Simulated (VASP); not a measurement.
## I: single point with LDA

I:

```
CELL_PARAMETERS angstrom
3.58866 -2.14132 0.00000
3.58866 2.14132 0.00000
0.00000 0.00000 9.62721
ATOMIC_POSITIONS crystal
I 0.82543 0.17457 0.12318
I 0.67457 0.32543 0.62318
I 0.17457 0.82543 0.87682
I 0.32543 0.67457 0.37682
```

```
Program                : VASP 6.6.1
Task                   : single point
Functional             : LDA
Potentials or basis    : VASP PAW LDA potentials, release 64 (I)
Cutoff                 : 500 eV
k mesh                 : 9 × 9 × 4
Occupations            : methfessel-paxton, width 1 eV
Spin                   : no spin polarisation
Dipole correction      : no
Further INCAR settings : ALGO = Normal; EDIFF = 1e-06; NBANDS = 22
```

The pressure is -0.4 GPa and the largest force is 0.025 eV/Å. The band gap on the k mesh is 0.62 eV (least direct gap 0.98 eV).

Forces in eV/Å, atoms in the order of the input:
```
I    0.000  0.002 -0.025
I    0.000 -0.002 -0.025
I    0.000 -0.002  0.025
I    0.000  0.002  0.025
```

Stress tensor (GPa, compression positive):
```
-0.05  0.00  0.00
 0.00 -0.46  0.00
 0.00  0.00 -0.83
```

Levels at points of the mesh, in eV from the valence-band top:
```csv
k point,band 10,band 11,band 12,band 13,band 14,band 15,band 16,band 17,band 18,band 19
"(0.00, 0.00, 0.00)",-1.43,-0.95,-0.95,-0.47,0.00,1.01,1.97,4.38,4.91,5.36
"(0.00, 0.00, 0.50)",-1.25,-0.77,-0.77,-0.18,-0.18,1.13,1.13,5.20,5.20,5.38
```

It took 5.7 min on 1 thread of Intel Xeon 8481C, with other jobs on the host, peak memory 0.3 GiB.

Caveat: so wide a smearing shifts energies and pressures; spin-orbit coupling is left out, which moves the levels of the heavy elements. A k mesh can miss the band edges.
